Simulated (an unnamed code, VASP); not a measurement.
HfF2: VASP beside the unnamed code

The input INCAR:

```
  PREC = Accurate
  ENCUT = 600
  EDIFF = 1E-6
  ISMEAR = 0
  SIGMA = 0.1
  LREAL = F
  LASPH = T
  NELM = 100
  ALGO = Normal
  ISIF = 3
  LWAVE = F
  LCHARG = F
  GGA = PE
  IBRION = 2
  NSW = 100
  EDIFFG = -0.01
```

File KPOINTS:

```
Automatic mesh
0
Gamma
  16 16 16
```

Contents of POSCAR:

```
HfF2
1.0
   -2.0093292252      2.0093292252      2.3903304846
    2.0093292252     -2.0093292252      2.3903304846
    2.0093292252      2.0093292252     -2.3903304846
Hf F
1 2
Direct
    0.0000000000      0.0000000000      0.0000000000
    0.7500000000      0.2500000000      0.5000000000
    0.2500000000      0.7500000000      0.5000000000
```

Input for the unnamed code:

```yaml
crystal:
  lattice:
    - [-2.0093292252, 2.0093292252, 2.3903304846]
    - [2.0093292252, -2.0093292252, 2.3903304846]
    - [2.0093292252, 2.0093292252, -2.3903304846]
  atoms:
    - { symbol: Hf, position: [0.0, 0.0, 0.0] }
    - { symbol: F, position: [0.75, 0.25, 0.5] }
    - { symbol: F, position: [0.25, 0.75, 0.5] }
basis:
  ecutwfc: 420
kpoints:
  mp_grid: { grid: [16, 16, 16] }
hamiltonian:
  xc: pbe
scf:
  occupations: { method: gaussian, width: 0.1 }
output:
  forces: true
  stress: true
  eigenvalues: true
relax:
  adjacent_minimum: "off"
  f_tol: 0.01
  max_steps: 80
  cell: { stress_tol: 0.05 }
```

Alike in both runs: task relaxation of cell and atoms; functional PBE; k mesh 16 × 16 × 16; occupations gaussian, width 0.1 eV; no spin polarisation.

|  | VASP | unnamed code |
| --- | --- | --- |
| version | VASP 6.6.1 | unnamed code |
| potentials or method | VASP PAW PBE potentials, release 64 (Hf_pv, F) | scalar-relativistic, plane waves, PAW |
| plane-wave cutoff (eV) | 600 | 420 |
| valence electrons in the cell | 24 | 40 |

```csv
,VASP,unnamed code,unnamed code less VASP
"gap on the k mesh at the Fermi level, each at its own relaxed structure (eV)",none,none,-
relaxed volume (Å³/atom),12.59,12.85,+0.262
relaxed length of the cell vector where the two differ most in proportion (Å),3.689,3.714,+0.0244
```

A gap of «none» marks a metal or a gap that the smearing closes. VASP's potentials hold 24 valence electrons a cell and the unnamed code's 40, so a difference there can come from the potentials and not from the codes.

Neither program's run includes spin-orbit coupling.

Run times:

|  | VASP | unnamed code |
| --- | --- | --- |
| wall time | not given | 117 s |
| run on | 1 core | 1 thread |
| processor | Intel Xeon 6975P-C (Granite Rapids) | Arm Neoverse N1 |
| launch command | `mpirun -np 1 vasp_std > vasp.out` | `dft run input.yaml --threads 1 --pin off --max-ram 2560MiB --backend cpu --events-out ev --progress --plain --runs-dir out` |

Each run was timed once on a shared host, so it is rough. The unnamed code's time covers its whole relaxation, of 4 steps. The unnamed code was a development build. These times show the scale of the cost.
